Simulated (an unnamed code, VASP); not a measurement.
**One calculation of MgS, two programs**

Contents of INCAR:

```
SYSTEM = MgS
PREC = Accurate ; ENCUT = 600
EDIFF = 1E-6 ; ISMEAR = 0
SIGMA = 0.02 ; LREAL = .False.
LASPH = .True. ; NELM = 120
ALGO = Normal ; ISIF = 2
LWAVE = .False. ; LCHARG = .True.
GGA = PS ; LELF = .True.
LVHAR = .True. ; NBANDS = 16
GGA_COMPAT = .False.
```

The input KPOINTS:

```
Automatic mesh
0
Gamma
  6 4 6
  0 0 0
```

The input POSCAR:

```
MgS
1.0
    3.9962472056      0.0000000000      0.0000000000
    0.0000000000      5.6515469706      0.0000000000
    0.0000000000      0.0000000000      3.9962472056
Mg S
2 2
Direct
    0.0000000000      0.0000000000      0.0000000000
    0.5000000000      0.5000000000      0.5000000000
    0.5000000000      0.2500000000      0.0000000000
    0.0000000000      0.7500000000      0.5000000000
```

Input for the unnamed code:

```yaml
crystal:
  lattice:
    - [3.9962472056, 0.0, 0.0]
    - [0.0, 5.6515469706, 0.0]
    - [0.0, 0.0, 3.9962472056]
  atoms:
    - { symbol: Mg, position: [0.0, 0.0, 0.0] }
    - { symbol: S, position: [0.5, 0.25, 0.0] }
    - { symbol: Mg, position: [0.5, 0.5, 0.5] }
    - { symbol: S, position: [0.0, 0.75, 0.5] }
basis:
  ecutwfc: 420
kpoints:
  mp_grid: { grid: [6, 4, 6] }
  band_path:
    path:
      - [[0.0, 0.0, 0.0], [0.0, 1.0, 0.0], [0.0, 1.0, 0.25]]
      - [[0.375, 0.75, 0.375], [0.0, 0.0, 0.0], [0.0, 0.5, 0.5], [0.25, 1.0, 0.25], [0.0, 1.0, 0.0]]
    npoints: 10
hamiltonian:
  xc: pbesol
  pseudopotentials: { kind: paw, paw: { folder: soft_1 } }
scf:
  occupations: { method: gaussian, width: 0.02 }
  n_extra_bands: 8
output:
  forces: true
  stress: true
  eigenvalues: true
```

Alike in both runs: task single point; functional PBEsol; k mesh 6 × 4 × 6; occupations gaussian, width 0.02 eV; no spin polarisation.

```csv
,VASP,unnamed code
version,VASP 6.6.1,unnamed code
potentials or method,"VASP PAW PBE potentials, release 64 (Mg, S)","scalar-relativistic, plane waves, PAW"
plane-wave cutoff (eV),600,420
valence electrons in the cell,16,32
```

The unnamed code gave:

- gap on the k mesh at the Fermi level (eV): 3.32
- least direct gap on the mesh (eV): 3.32
- pressure (GPa): 0.0

Question: Estimate VASP's values.

Answer: gap on the k mesh at the Fermi level (eV): 3.32; least direct gap on the mesh (eV): 3.32; pressure (GPa): -0.1.

VASP's potentials were made for PBE, not for PBEsol, and the unnamed code warns of the same on its side. VASP's potentials hold 16 valence electrons a cell and the unnamed code's 32, so a difference there can come from the potentials and not from the codes.

How long it took:

|  | unnamed code | VASP |
| --- | --- | --- |
| wall time | 4.2 s | not given |
| run on | 2 threads | 1 core |
| processor | AMD EPYC 7R13 (Zen 3) | Intel Xeon Platinum 8375C (Ice Lake) |
| launch command | `dft run input.yaml --threads 2 --pin off --max-ram 32768MiB --backend cpu --events-out ev --progress --plain --runs-dir out` | `mpirun -np 1 vasp_std > vasp.out` |

Each run was timed once on a shared host, so it is rough. A time includes anything else that the run computed. The unnamed code was a development build. These times show the scale of the cost.
